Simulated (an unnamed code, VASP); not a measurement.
LiF: VASP beside the unnamed code

```
CELL_PARAMETERS angstrom
0.00000 2.03430 2.03430
2.03430 0.00000 2.03430
2.03430 2.03430 0.00000
ATOMIC_POSITIONS crystal
Li 0.50000 0.50000 0.50000
F 0.00000 0.00000 0.00000
```

Alike in both runs: functional PBE; k mesh 10 × 10 × 10; occupations gaussian, width 0.02 eV; no spin polarisation.

The unnamed code relaxed the structure, and its values are those at the end. VASP's run is a single point on that final structure, the one shown.

|  | VASP | unnamed code |
| --- | --- | --- |
| version | VASP 6.6.1 | unnamed code |
| potentials or method | VASP PAW PBE potentials, release 64 (Li_sv, F) | scalar-relativistic, plane waves, PAW |
| plane-wave cutoff (eV) | 520 | 420 |
| valence electrons in the cell | 10 | 10 |

|  | VASP | unnamed code | unnamed code less VASP |
| --- | --- | --- | --- |
| gap on the k mesh at the Fermi level (eV) | 8.83 | 8.83 | +0.001 |

Noted on VASP's run: the cutoff is under 1.25 times that of the potentials, so the pressure is a little rough.

Run times:

- unnamed code: 1.6 s of wall time on 1 thread of an Arm Neoverse V1, started by `dft run input.yaml --threads 1 --pin off --max-ram 2560MiB --backend cpu --events-out ev --progress --plain --runs-dir out`.

Each time is that of a single run on a shared host, so it is rough. The unnamed code's time covers its whole relaxation, of 2 steps. The unnamed code was a development build. These times show the scale of the cost.
